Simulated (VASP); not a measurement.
Mg2Si3N:

```
Mg Si N
1.0
     5.29526    0.00000    0.00000
    -2.64763    4.58583    0.00000
     0.00000    0.00000    3.64110
Mg Si N
2 3 1
Direct
  0.66667 0.33333 0.00000
  0.33333 0.66667 0.00000
  0.50000 0.00000 0.50000
  0.50000 0.50000 0.50000
  0.00000 0.50000 0.50000
  0.00000 0.00000 0.00000
```

The cell was generated, and may not be a known phase.

| Quantity | Value |
| --- | --- |
| Program | VASP 6.6.1 |
| Task | relaxation of cell and atoms |
| Functional | PBE |
| Potentials or basis | VASP PAW PBE potentials, release 64 (Mg, Si, N) |
| Cutoff | 600 eV |
| k mesh | 4 × 4 × 5 |
| Occupations | gaussian, width 0.2 eV |
| Spin | no spin polarisation |

At the start: pressure 25.8 GPa; volume 14.74 Å³/atom.

Where does the relaxation end?

Over 9 steps the energy falls by 791.0 meV/atom and the volume is 16.91 Å³/atom (+14.8 %); space group P6/mmm (No. 191, to 0.1 Å) before and after.

Step by step:
```
step  energy change (eV)  largest force (eV/Å)  pressure (GPa)  volume (Å³)
   1              0.0000                0.0000           25.80        88.42
   2             -3.3880                0.0000           -7.22       120.80
   3             -3.4136                0.0000           -5.70       117.23
   4             -4.3000                0.0000           -4.30       109.21
   5             -4.6957                0.0000           -0.85       102.39
   6             -3.7979                0.0000           16.25        88.20
   7             -4.7328                0.0000            0.76       100.26
   8             -4.7342                0.0000            1.34        99.56
   9             -4.7461                0.0000           -0.02       101.49
```

Final structure:
```
CELL_PARAMETERS angstrom
4.82202 0.00000 0.00000
-2.41101 4.17599 0.00000
0.00000 0.00000 5.03986
ATOMIC_POSITIONS crystal
Mg 0.66667 0.33333 0.00000
Mg 0.33333 0.66667 0.00000
Si 0.50000 0.00000 0.50000
Si 0.50000 0.50000 0.50000
Si 0.00000 0.50000 0.50000
N 0.00000 0.00000 0.00000
```

Caveat: a cell axis changed by over 15 % at a fixed basis, so the end point is rough; an odd number of electrons without spin polarisation forces a metal; a magnetic or distorted state may lie lower.

The PBE cell relaxation behind this (6 atoms in its input) needed 4.5 min of wall time on one MPI rank of Intel Xeon 8481C. Command: `mpirun -np 1 vasp_std > vasp.out`. The host was shared, so the time is rough.
